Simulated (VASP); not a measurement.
Here is a VASP 6.6.1 calculation.

Contents of POSCAR:

```
GePt2
1.0
    6.7240768830      0.0000000000      0.0000000000
   -3.3620384415      5.8232213977      0.0000000000
    0.0000000000      0.0000000000      3.5568102722
Ge Pt
3 6
Direct
    0.6666666667      0.3333333333      0.0000000000
    0.3333333333      0.6666666667      0.0000000000
    0.0000000000      0.0000000000      0.5000000000
    0.6215256349      0.0000000000      0.5000000000
    0.3784743651      0.3784743651      0.5000000000
    0.0000000000      0.6215256349      0.5000000000
    0.0000000000      0.2825199545      0.0000000000
    0.7174800455      0.7174800455      0.0000000000
    0.2825199545      0.0000000000      0.0000000000
```

The input INCAR.step1:

```
PREC     = Accurate       # precision mode
ENCUT    = 520            # plane-wave cutoff, eV
ISMEAR   = 0              # smearing method
SIGMA    = 0.1            # smearing width, eV
LREAL    = False          # projectors in reciprocal space
LASPH    = True           # aspherical terms in the spheres
NELM     = 80             # most SCF steps
NBANDS   = 61             # bands
GGA      = PE             # functional
ALGO     = Normal         # electronic algorithm
EDIFF    = 1E-4           # SCF threshold, eV
LWAVE    = True           # write WAVECAR
LCHARG   = False          # write CHGCAR
```

The input INCAR.step2:

```
PREC     = Accurate       # precision mode
ENCUT    = 520            # plane-wave cutoff, eV
EDIFF    = 1E-6           # SCF threshold, eV
ISMEAR   = 0              # smearing method
SIGMA    = 0.1            # smearing width, eV
LREAL    = False          # projectors in reciprocal space
LASPH    = True           # aspherical terms in the spheres
NELM     = 80             # most SCF steps
ALGO     = Normal         # electronic algorithm
ISIF     = 2              # what is computed and relaxed
LWAVE    = False          # write WAVECAR
LCHARG   = False          # write CHGCAR
METAGGA  = R2SCAN         # meta-GGA
LMIXTAU  = True         
NBANDS   = 61             # bands
ISTART   = 1
```

File KPOINTS:

```
regular mesh
0
Gamma
  6 6 10
```

Potentials or basis: VASP PAW PBE potentials, release 64 (Ge_d, Pt).

Launch:

```sh
$ cat potpaw_PBE.64/Ge_d/POTCAR potpaw_PBE.64/Pt/POTCAR > POTCAR
$ cp INCAR.step1 INCAR
$ mpirun -np 1 vasp_std > vasp.out
$ cp INCAR.step2 INCAR
$ mpirun -np 1 vasp_std > vasp.out
```

Task: Estimate the pressure.

Result: 0.4 GPa.

Task: What does it give for the band gap on the k mesh?

Result: Zero (bands 51 and 52 overlap by 1.45 eV).

Forces in eV/Å, atoms in the order of the input:
```
Ge   0.000  0.000  0.000
Ge   0.000  0.000  0.000
Ge   0.000  0.000  0.000
Pt  -0.004  0.000  0.000
Pt   0.002  0.004  0.000
Pt   0.002 -0.004  0.000
Pt   0.009 -0.016  0.000
Pt   0.009  0.016  0.000
Pt  -0.018  0.000  0.000
```

Caveat: the PAW data sets were made with another functional, which shifts forces and pressure a little; spin-orbit coupling is left out, which moves the levels of the heavy elements.

Timing: the r2SCAN single point behind this (9 atoms in its input) took 14 min on one MPI rank of AMD EPYC 9R45 (Zen 5). The host was shared with other jobs.
